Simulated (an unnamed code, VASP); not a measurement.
## ZnSe in VASP and in the unnamed code

Contents of INCAR:

```
SYSTEM = ZnSe
PREC = Accurate ; ENCUT = 520
EDIFF = 1E-7 ; ISMEAR = 0
SIGMA = 0.05 ; LREAL = .FALSE.
LASPH = .TRUE. ; NELM = 100
ALGO = Normal ; ISIF = 2
LWAVE = .FALSE. ; LCHARG = .FALSE.
LDIPOL = .TRUE. ; IDIPOL = 3
DIPOL = 0.5 0.5 0.500 ; GGA = CA
NBANDS = 66
```

The input KPOINTS:

```
Automatic mesh
0
G
  7 5 1
  0 0 0
```

Contents of POSCAR:

```
ZnSe
1.0
    3.9368363058      0.0000000000      0.0000000000
    0.0000000000      5.5675272965      0.0000000000
    0.0000000000      0.0000000000     24.8420907645
Zn Se
6 6
Direct
    0.5000000000      0.5000000000      0.3019069559
    0.0000000000      0.0000000000      0.3811441735
    0.5000000000      0.5000000000      0.4603813912
    0.0000000000      0.0000000000      0.5396186088
    0.5000000000      0.5000000000      0.6188558265
    0.0000000000      0.0000000000      0.6980930441
    0.0000000000      0.7500000000      0.3019069559
    0.5000000000      0.2500000000      0.3811441735
    0.0000000000      0.7500000000      0.4603813912
    0.5000000000      0.2500000000      0.5396186088
    0.0000000000      0.7500000000      0.6188558265
    0.5000000000      0.2500000000      0.6980930441
```

Input for the unnamed code:

```yaml
crystal:
  lattice:
    - [3.9368363058, 0.0, 0.0]
    - [0.0, 5.5675272965, 0.0]
    - [0.0, 0.0, 24.8420907645]
  atoms:
    - { symbol: Zn, position: [0.5, 0.5, 0.3019069559] }
    - { symbol: Se, position: [0.0, 0.75, 0.3019069559] }
    - { symbol: Zn, position: [0.0, 0.0, 0.3811441735] }
    - { symbol: Se, position: [0.5, 0.25, 0.3811441735] }
    - { symbol: Zn, position: [0.5, 0.5, 0.4603813912] }
    - { symbol: Se, position: [0.0, 0.75, 0.4603813912] }
    - { symbol: Zn, position: [0.0, 0.0, 0.5396186088] }
    - { symbol: Se, position: [0.5, 0.25, 0.5396186088] }
    - { symbol: Zn, position: [0.5, 0.5, 0.6188558265] }
    - { symbol: Se, position: [0.0, 0.75, 0.6188558265] }
    - { symbol: Zn, position: [0.0, 0.0, 0.6980930441] }
    - { symbol: Se, position: [0.5, 0.25, 0.6980930441] }
basis:
  ecutwfc: 420
kpoints:
  mp_grid: { grid: [7, 5, 1] }
hamiltonian:
  xc: lda
scf:
  occupations: { method: gaussian, width: 0.05 }
output:
  forces: true
  stress: true
  eigenvalues: true
  write_density: true
  write_potential: true
  elf: true
  volumetric_format: npy
efield:
  axis: 3
  dipole_correction: true
  ramp_width: 0.04
```

Alike in both runs: task single point; functional LDA; k mesh 7 × 5 × 1; occupations gaussian, width 0.05 eV; no spin polarisation.

```csv
,VASP,unnamed code
version,VASP 6.6.1,unnamed code
potentials or method,"VASP PAW LDA potentials, release 64 (Zn, Se)","scalar-relativistic, plane waves, PAW"
plane-wave cutoff (eV),520,420
valence electrons in the cell,108,168
```

|  | VASP | unnamed code | unnamed code less VASP |
| --- | --- | --- | --- |
| gap on the k mesh at the Fermi level (eV) | 1.05 | 1.04 | -0.014 |
| least direct gap on the mesh (eV) | 1.05 | 1.04 | -0.014 |
| rms of the force components (eV/Å) | 0.455 | 0.456 | +0.0013 |

LDA's correlation is that of Perdew and Zunger in VASP and of Perdew and Wang (1992) in the unnamed code. VASP's potentials hold 108 valence electrons a cell and the unnamed code's 168, so a difference there can come from the potentials and not from the codes. The unnamed code's warnings: xc potential rough in thin density.

Run times:

|  | VASP | unnamed code |
| --- | --- | --- |
| wall time | not given | 39 s |
| run on | 1 core | 4 threads |
| processor | Intel Xeon 8259CL | Arm Neoverse V2 |
| launch command | `mpirun -np 1 vasp_std > vasp.out` | `dft run input.yaml --threads 4 --pin off --max-ram 8192MiB --backend cpu --events-out ev --progress --plain --runs-dir out` |

Each time is that of a single run on a host shared with other jobs, which can slow it. A time includes anything else that the run computed. The unnamed code was a development build.
